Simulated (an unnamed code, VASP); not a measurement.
# CrCoPt2: VASP beside the unnamed code

The input INCAR:

```
  ALGO = Normal
  EDIFF = 1E-6
  ENCUT = 520
  ISIF = 2
  ISMEAR = -1
  ISPIN = 2
  LASPH = T
  LCHARG = T
  LELF = T
  LMAXMIX = 4
  LORBIT = 11
  LREAL = F
  LVHAR = T
  LWAVE = F
  MAGMOM = 3 2 0 0
  NBANDS = 32
  NELM = 150
  PREC = Accurate
  SIGMA = 0.05
```

The input KPOINTS:

```
k-points
0
Gamma
  8 8 8
```

File POSCAR:

```
CrCoPt2
1.0
    3.7143167273      0.0000000000      0.0000000000
    0.0000000000      3.7143167273      0.0000000000
    0.0000000000      0.0000000000      3.6433177430
Cr Co Pt
1 1 2
Direct
    0.0000000000      0.0000000000      0.0000000000
    0.5000000000      0.5000000000      0.0000000000
    0.0000000000      0.5000000000      0.5000000000
    0.5000000000      0.0000000000      0.5000000000
```

Input for the unnamed code:

```yaml
crystal:
  lattice:
    - [3.7143167273, 0.0, 0.0]
    - [0.0, 3.7143167273, 0.0]
    - [0.0, 0.0, 3.643317743]
  atoms:
    - { symbol: Cr, position: [0.0, 0.0, 0.0], spin: 3.0 }
    - { symbol: Co, position: [0.5, 0.5, 0.0], spin: 2.0 }
    - { symbol: Pt, position: [0.0, 0.5, 0.5] }
    - { symbol: Pt, position: [0.5, 0.0, 0.5] }
magnetization:
  spin_polarized: true
kpoints:
  mp_grid: { grid: [8, 8, 8] }
scf:
  occupations: { method: fermi_dirac, width: 0.05 }
  lower_state_search: "off"
hamiltonian:
  xc: lda
  pseudopotentials: { kind: paw }
output:
  forces: true
  stress: true
  eigenvalues: true
  populations: true
```

Change from the starting cell: volume scaled by 0.92, PAW files.

Alike in both runs: task single point; functional LDA; k mesh 8 × 8 × 8; occupations fermi-dirac, width 0.05 eV; collinear spin.

|  | VASP | unnamed code |
| --- | --- | --- |
| version | VASP 6.6.1 | unnamed code |
| potentials or method | VASP PAW LDA potentials, release 64 (Cr_pv, Co, Pt) | PAW with the unnamed code's default frozen-core files, scalar-relativistic |
| plane-wave cutoff (eV) | 520 | 420 |
| valence electrons in the cell | 41 | 67 |

```csv
,VASP,unnamed code,unnamed code less VASP
pressure (GPa),5.5,5.8,+0.31
"traceless stress, the component that is largest in VASP (GPa)",-1.16,-1.24,-0.085
net moment per atom (μB),0.31,0.30,-0.013
size of the moment on the site where the two differ most (μB),0.86,0.98,+0.122
```

LDA's correlation is that of Perdew and Zunger in VASP and of Perdew and Wang (1992) in the unnamed code. Site moments also hang on the region over which each program counts them. VASP's potentials hold 41 valence electrons a cell and the unnamed code's 67, so a difference there can come from the potentials and not from the codes. The unnamed code's warnings: seeded moment not kept.

Neither program's run includes spin-orbit coupling.

Cost of the runs:

- unnamed code: 25 s of wall time on 2 threads of an Arm Neoverse V2, started by `dft run input.yaml --threads 2 --pin off --max-ram 6144MiB --backend cpu --events-out ev --progress --plain --runs-dir out`.

Each run was timed once on a shared host, so it is rough. A time includes anything else that the run computed. The unnamed code was a development build.
